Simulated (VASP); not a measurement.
# Si5H11C5 in VASP: relaxation of the atoms with PBEsol

Aim: the relaxation of the atoms of Si5H11C5 with PBEsol.

All numbers are computed with VASP 6.6.1; they aren't measurements. Logs are shortened: lines on timing, memory, paths and dates and some standing lists are left out, and cuts for length are marked.

## (1) The cell of the first run

The cell holds a wire or tube with vacuum around it, 42 atoms: a = 17.000 Å, b = 17.000 Å, c = 7.546 Å, α = 90.00°, β = 90.00°, γ = 90.00°.

## (2) Relaxation of the atoms, PBEsol

File INCAR:

```
PREC     = Accurate       # precision mode
ENCUT    = 520            # plane-wave cutoff, eV
EDIFF    = 1E-6           # SCF threshold, eV
ISMEAR   = -1             # smearing method
SIGMA    = 0.05           # smearing width, eV
LREAL    = Auto         
LASPH    = True           # aspherical terms in the spheres
NELM     = 60             # most SCF steps
ALGO     = Normal         # electronic algorithm
ISIF     = 2              # what is computed and relaxed
LWAVE    = False          # write WAVECAR
LCHARG   = False          # write CHGCAR
GGA      = PS             # functional
IBRION   = 2              # ionic algorithm
NSW      = 100            # ionic steps
EDIFFG   = -0.03          # ionic threshold
NCORE    = 2
```

File KPOINTS:

```
Automatic mesh
0
Gamma
  1 1 3
```

File POSCAR:

```
Si5H11C5
1.0
   12.0208150000    -12.0208150000      0.0000000000
    6.9402210000      6.9402210000    -13.8804420000
    4.3568530000      4.3568530000      4.3568530000
Si C H
10 10 22
Direct
    0.5022700000      0.6573940000      0.0424870000
    0.5017330000      0.4499100000      0.3776100000
    0.4985290000      0.3443550000      0.0435410000
    0.4987200000      0.5513730000      0.7069960000
    0.4094290000      0.5003980000      0.0387650000
    0.5901470000      0.6054240000      0.3786130000
    0.5907630000      0.3954000000      0.7107960000
    0.5913670000      0.4977980000      0.0394120000
    0.4101030000      0.6048070000      0.3770810000
    0.4089370000      0.3976230000      0.7099000000
    0.5006920000      0.6562250000      0.2843340000
    0.5000720000      0.4485900000      0.6217840000
    0.4994460000      0.3450750000      0.2962990000
    0.5023450000      0.5509170000      0.9585500000
    0.4137980000      0.4988830000      0.2907290000
    0.5887820000      0.6052710000      0.6245650000
    0.5897200000      0.3953990000      0.9566860000
    0.5895870000      0.4985910000      0.2925100000
    0.4093400000      0.6030130000      0.6318290000
    0.4078010000      0.3959100000      0.9610000000
    0.4277630000      0.6990320000      0.9721330000
    0.5724810000      0.6991670000      0.9741910000
    0.4994280000      0.7195120000      0.3416030000
    0.5012130000      0.2613100000      0.9741940000
    0.4465900000      0.3119860000      0.3400130000
    0.5542880000      0.3124270000      0.3428130000
    0.3392200000      0.5402370000      0.9790320000
    0.6615840000      0.6468280000      0.3023270000
    0.5910420000      0.3123880000      0.6437110000
    0.6621180000      0.4377050000      0.6431070000
    0.3563090000      0.4680890000      0.3426420000
    0.6462320000      0.5738160000      0.6764100000
    0.5885400000      0.6684160000      0.6774550000
    0.6452910000      0.3636120000      0.0084870000
    0.6631040000      0.5409370000      0.9763650000
    0.3382150000      0.6456000000      0.3021510000
    0.4092890000      0.3119110000      0.6407270000
    0.3397120000      0.4361020000      0.6414990000
    0.6453230000      0.4653450000      0.3425610000
    0.3551070000      0.5747330000      0.6787150000
    0.4100570000      0.6666420000      0.6785490000
    0.3557000000      0.3630200000      0.0076600000
```

Potentials or basis: VASP PAW PBE potentials, release 64 (Si, C, H).

The run is started by

```sh
cat potpaw_PBE.64/Si/POTCAR potpaw_PBE.64/C/POTCAR potpaw_PBE.64/H/POTCAR > POTCAR
mpirun -np 4 vasp_std > vasp.out
```

OUTCAR:

```text
PREC = Accurate
   ENCUT = 520
   EDIFF = 1E-6
   ISMEAR = -1
   LREAL = Auto
   LASPH = True
   NELM = 60
   ISIF = 2
   GGA = PS
   IBRION = 2
   NSW = 100
   EDIFFG = -0.03

 ion  position               nearest neighbor table
   1  0.502  0.657  0.042-  22 1.48  21 1.55  11 1.83  14 1.92   6 3.07   5 3.10   9 3.10   8 3.11
                             4 3.11
   2  0.502  0.450  0.378-  18 1.82  15 1.83  12 1.84  13 1.89   4 3.03   6 3.04   9 3.06   7 3.08
                             8 3.08  10 3.09   3 3.09   5 3.12
   3  0.499  0.344  0.044-  24 1.51  20 1.88  17 1.89  13 1.91   8 3.05   5 3.05  10 3.08   7 3.08
                             2 3.09
   4  0.499  0.551  0.707-  19 1.84  12 1.86  16 1.89  14 1.90   2 3.03  10 3.03   9 3.05   5 3.05
                             6 3.07   7 3.08   8 3.10   1 3.11
   5  0.409  0.500  0.039-  27 1.44  20 1.87  14 1.90  15 1.90  10 3.04   4 3.05   3 3.05   8 3.09
                             1 3.10   9 3.11   2 3.12
   6  0.590  0.605  0.379-  28 1.52  16 1.86  11 1.89  18 1.93   2 3.04   9 3.06   4 3.07   1 3.07
                             8 3.15
   7  0.591  0.395  0.711-  29 1.50  30 1.50  17 1.86  12 1.91   8 3.03   2 3.08   4 3.08   3 3.08
                            10 3.09
   8  0.591  0.498  0.039-  35 1.50  17 1.85  14 1.86  18 1.91   7 3.03   3 3.05   2 3.08   5 3.09
                             4 3.10   1 3.11   6 3.15
   9  0.410  0.605  0.377-  36 1.51  11 1.90  15 1.92  19 1.92   4 3.05   2 3.06   6 3.06   1 3.10
                             5 3.11
  10  0.409  0.398  0.710-  38 1.44  37 1.55  20 1.90  12 1.90   4 3.03   5 3.04   3 3.08   7 3.09
                             2 3.09
  11  0.501  0.656  0.284-  23 1.16   1 1.83   6 1.89   9 1.90
  12  0.500  0.449  0.622-   2 1.84   4 1.86  10 1.90   7 1.91
  13  0.499  0.345  0.296-  25 1.11  26 1.14   2 1.89   3 1.91
  14  0.502  0.551  0.959-   8 1.86   5 1.90   4 1.90   1 1.92
  15  0.414  0.499  0.291-  31 1.18   2 1.83   5 1.90   9 1.92
[... 25 lines left out ...]
  41  0.410  0.667  0.679-  19 1.14
  42  0.356  0.363  0.008-  20 1.11

  LATTYP: Found a simple tetragonal cell.
 ALAT       =    16.9999996038
 C/A-ratio  =     0.4438994666

  Lattice vectors:

 A1 = (  12.0208150000, -12.0208150000,   0.0000000000)
 A2 = (   6.9402210000,   6.9402210000, -13.8804420000)
 A3 = (   4.3568530000,   4.3568530000,   4.3568530000)

Analysis of symmetry for initial positions (statically):
=====================================================================
 Subroutine PRICEL returns:
 Original cell was already a primitive cell.

 Routine SETGRP: Setting up the symmetry group for a
 simple tetragonal supercell.

 Subroutine GETGRP returns: Found  1 space group operations
 (whereof  1 operations were pure point group operations)
 out of a pool of 16 trial point group operations.

The static configuration has the point symmetry C_1 .

[... 205 lines left out ...]
 NGX is ok and might be reduce to   126

--------------------------------------- Ionic step        1  -------------------------------------------

 number of electron     101.9999996 magnetization

 Free energy of the ion-electron system (eV)
  ---------------------------------------------------
  ext. energy  EPLUGINS =         0.00000000
  ---------------------------------------------------
  free energy    TOTEN  =      -230.49325689 eV

  energy without entropy =     -230.49325689  energy(sigma->0) =     -230.49325689

------------------------ aborting loop because EDIFF is reached ----------------------------------------

  FORCE on cell =-STRESS in cart. coord.  units (eV):
  Direction    XX          YY          ZZ          XY          YZ          ZX
  --------------------------------------------------------------------------------------
  -------------------------------------------------------------------------------------
  Total       -1.7947641     -2.3687921     -2.4167510      1.6832945      2.7039088      2.1217714
  in kB       -1.3185196     -1.7402280     -1.7754609      1.2366287      1.9864208      1.5587548
  external PRESSURE =      -1.6114028 kB  Pullay stress =       0.0000000 kB
[... 209 lines left out ...]
  FREE ENERGIE OF THE ION-ELECTRON SYSTEM (eV)
  ---------------------------------------------------
  free  energy   TOTEN  =      -231.1214377607 eV

  energy  without entropy=     -231.1214377606  energy(sigma->0) =     -231.12143776

[... ionic steps 4 to 19 ...]

--------------------------------------- Ionic step       20  -------------------------------------------

 number of electron     101.9999989 magnetization

------------------------ aborting loop because EDIFF is reached ----------------------------------------
[... 147 lines left out ...]
--------------------------------------- Ionic step       22  -------------------------------------------

 number of electron     101.9999989 magnetization

 Free energy of the ion-electron system (eV)
  ---------------------------------------------------
  ext. energy  EPLUGINS =         0.00000000
  ---------------------------------------------------
  free energy    TOTEN  =      -231.28600403 eV

  energy without entropy =     -231.28600403  energy(sigma->0) =     -231.28600403

 E-fermi :  -3.3204     XC(G=0):  -2.1656

 val. band max:       -4.4648226380   @ k =   0.0000   0.0000   0.0000
 cond. band min:      -0.3407733509   @ k =   0.0000   0.0000   0.0000
 fundamental gap:      4.1240492871
 Fermi energy:        -3.3204112750

 k-point     1 :       0.0000    0.0000    0.0000
  band No.  band energies     occupation
      1     -17.7996      2.00000
      2     -16.6462      2.00000
      3     -16.0268      2.00000
      4     -15.9924      2.00000
      5     -15.8323      2.00000
      6     -15.3989      2.00000
[... 55 lines left out ...]
     62       1.4006      0.00000
     63       1.5539      0.00000

 k-point     2 :       0.0000    0.0000    0.3333
  band No.  band energies     occupation
      1     -17.5904      2.00000
      2     -16.9588      2.00000
      3     -16.3535      2.00000
      4     -15.9436      2.00000
      5     -15.8641      2.00000
      6     -15.5113      2.00000
[... 55 lines left out ...]
     62       1.4732      0.00000
     63       1.5999      0.00000
 [bands above 63 left out]

------------------------ aborting loop because EDIFF is reached ----------------------------------------

  FORCE on cell =-STRESS in cart. coord.  units (eV):
  Direction    XX          YY          ZZ          XY          YZ          ZX
  --------------------------------------------------------------------------------------
  -------------------------------------------------------------------------------------
  Total        1.4065733      1.4211279      1.8099782      1.8221358      1.7754401      1.7708986
  in kB        1.0333360      1.0440285      1.3296966      1.3386282      1.3043233      1.3009869
  external PRESSURE =       1.1356870 kB  Pullay stress =       0.0000000 kB
[... 57 lines left out ...]
  FREE ENERGIE OF THE ION-ELECTRON SYSTEM (eV)
  ---------------------------------------------------
  free  energy   TOTEN  =      -231.2860040255 eV

  energy  without entropy=     -231.2860040254  energy(sigma->0) =     -231.28600403

 reached required accuracy - stopping structural energy minimisation
```

It took 35 min on 4 MPI ranks of Intel Xeon Platinum 8259CL at 2.50GHz (Skylake/Cascade Lake), shared host; peak memory 0.66 GiB.

What came out:

| Quantity | Value |
| --- | --- |
| Free energy | -231.2860 eV |
| Energy gained by relaxing | 18.9 meV/atom |
| Ionic steps | 22 |
| Largest force after relaxing | 0.028 eV/Å |
| Band gap on the k mesh | 4.12 eV |

Forces in eV/Å, atoms in the order of the input:
```
Si   0.009 -0.021 -0.001
Si   0.028  0.004 -0.002
Si  -0.005 -0.001 -0.006
Si   0.008  0.004  0.006
Si  -0.006 -0.014 -0.006
Si   0.012  0.008  0.010
Si   0.004 -0.010  0.025
Si  -0.007 -0.005 -0.005
Si   0.004  0.001 -0.004
Si  -0.006  0.019  0.017
C   -0.007  0.002 -0.011
C   -0.004  0.012  0.023
C   -0.010  0.001 -0.003
C    0.007  0.003 -0.004
C   -0.003  0.004 -0.011
C   -0.003  0.014  0.004
C    0.000  0.007 -0.005
C    0.007 -0.001 -0.010
C   -0.010  0.001  0.014
C   -0.001  0.006 -0.004
H    0.004  0.006 -0.008
H   -0.008  0.009 -0.003
H   -0.007  0.007 -0.006
H    0.004  0.006  0.002
H   -0.005 -0.005  0.008
H    0.008 -0.001  0.007
H   -0.021  0.002  0.002
H    0.004 -0.008 -0.006
H   -0.008  0.012  0.002
H   -0.005 -0.009  0.009
H    0.005 -0.002 -0.013
H   -0.004 -0.004 -0.016
H   -0.006  0.000 -0.002
H   -0.003  0.003 -0.010
H    0.000 -0.009 -0.003
H    0.003 -0.002  0.001
H    0.014 -0.011  0.005
H    0.005 -0.014  0.018
H   -0.006  0.001  0.005
H    0.010 -0.003 -0.013
H    0.005 -0.004 -0.009
H   -0.005 -0.007  0.004
```

Step by step:
```
step  energy change (eV)  largest force (eV/Å)  pressure (GPa)
   1              0.0000                2.2390           -0.16
   2              0.3831                4.5586            0.28
   3             -0.6282                0.8660           -0.04
   4             -0.7069                0.8849            0.03
   5             -0.7179                0.5291            0.01
   6             -0.7585                0.3534            0.08
   7             -0.7587                0.2991            0.08
   8             -0.7726                0.2511            0.13
   9             -0.7736                0.1601            0.12
  10             -0.7807                0.1234            0.12
  11             -0.7807                0.1359            0.12
  12             -0.7850                0.1157            0.13
  13             -0.7851                0.1320            0.14
  14             -0.7881                0.0831            0.14
  15             -0.7882                0.0996            0.14
  16             -0.7905                0.0576            0.13
  17             -0.7906                0.0884            0.13
  18             -0.7913                0.0818            0.13
  19             -0.7913                0.0555            0.13
  20             -0.7921                0.0353            0.12
  21             -0.7922                0.0583            0.12
  22             -0.7927                0.0280            0.11
```

Final structure:
```
CELL_PARAMETERS angstrom
12.02082 -12.02082 0.00000
6.94022 6.94022 -13.88044
4.35685 4.35685 4.35685
ATOMIC_POSITIONS crystal
Si 0.50036 0.65628 0.04395
Si 0.50041 0.44714 0.37733
Si 0.50020 0.34177 0.04341
Si 0.50028 0.55298 0.71047
Si 0.41049 0.49937 0.04429
Si 0.59101 0.60519 0.37609
Si 0.59008 0.39509 0.71066
Si 0.59039 0.49920 0.04417
Si 0.40936 0.60507 0.37636
Si 0.41063 0.39509 0.71032
C 0.50015 0.65581 0.29130
C 0.50041 0.44765 0.62652
C 0.50031 0.34343 0.29085
C 0.50048 0.55223 0.95967
C 0.41138 0.50101 0.29204
C 0.58981 0.60513 0.62364
C 0.58946 0.39521 0.95815
C 0.58939 0.50114 0.29187
C 0.41048 0.60475 0.62388
C 0.41111 0.39545 0.95786
H 0.42927 0.69900 0.97471
H 0.57180 0.69902 0.97628
H 0.50037 0.71744 0.33903
H 0.50014 0.25878 0.97344
H 0.44801 0.31207 0.34185
H 0.55242 0.31163 0.34137
H 0.33798 0.54105 0.97852
H 0.66280 0.64676 0.30622
H 0.59215 0.31201 0.64212
H 0.66335 0.43468 0.64299
H 0.35782 0.47056 0.34045
H 0.64360 0.57683 0.67563
H 0.58983 0.66635 0.67331
H 0.64297 0.36479 0.00660
H 0.66320 0.54027 0.97804
H 0.33735 0.64630 0.30636
H 0.40858 0.31196 0.64216
H 0.33728 0.43450 0.64207
H 0.64313 0.47113 0.34055
H 0.35675 0.57584 0.67458
H 0.40978 0.66580 0.67439
H 0.35742 0.36541 0.00634
```

Levels at points of the mesh, in eV from the valence-band top:
```
           k point  band 49  band 50  band 51  band 52  band 53  band 54
(0.00, 0.00, 0.00)    -0.53    -0.48     0.00     4.12     4.17     4.55
```

Caveat: the PAW data sets were made with another functional, which shifts forces and pressure a little.
